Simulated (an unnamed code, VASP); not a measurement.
## Cu: VASP beside the unnamed code

```
CELL_PARAMETERS angstrom
-1.26525 -2.19148 0.00000
1.26525 -2.19148 0.00000
0.00000 0.00000 12.38957
ATOMIC_POSITIONS crystal
Cu 0.66667 0.66667 0.08333
Cu 0.66667 0.66667 0.41667
Cu 0.66667 0.66667 0.75000
Cu 0.33333 0.33333 0.25000
Cu 0.33333 0.33333 0.58333
Cu 0.33333 0.33333 0.91667
```

Alike in both runs: task single point; functional r2SCAN; k mesh 27 × 27 × 5; occupations gaussian, width 0.15 eV; no spin polarisation.

|  | VASP | unnamed code |
| --- | --- | --- |
| version | VASP 6.6.1 | unnamed code |
| potentials or method | VASP PAW PBE potentials, release 64 (Cu) | scalar-relativistic, plane waves, PAW |
| plane-wave cutoff (eV) | 520 | 500 |
| valence electrons in the cell | 66 | 114 |

The unnamed code gave:

```
gap on the k mesh at the Fermi level (eV)                     : none
pressure (GPa)                                                : 0.0
traceless stress, the component that is largest in VASP (GPa) : 0.88
```

Problem. Estimate VASP's values.

Solution. gap on the k mesh at the Fermi level (eV): none; pressure (GPa): 0.7; traceless stress, the component that is largest in VASP (GPa): 0.87.

VASP's potentials were made for PBE, not for r2SCAN. A gap of «none» marks a metal or a gap that the smearing closes. VASP's potentials hold 66 valence electrons a cell and the unnamed code's 114, so a difference there can come from the potentials and not from the codes.

Time and hardware:

|  | VASP | unnamed code |
| --- | --- | --- |
| wall time | not given | 55 s |
| run on | 1 core | 2 threads |
| processor | virtual AMD Turin | Arm Neoverse V1 |
| launch command | `mpirun -np 1 vasp_std > vasp.out` | `dft run input.yaml --threads 2 --pin off --max-ram 5120MiB --backend cpu --events-out ev --progress --plain --runs-dir out` |

Each run was timed once on a shared host, so it is rough. A time includes anything else that the run computed. The unnamed code was a development build.
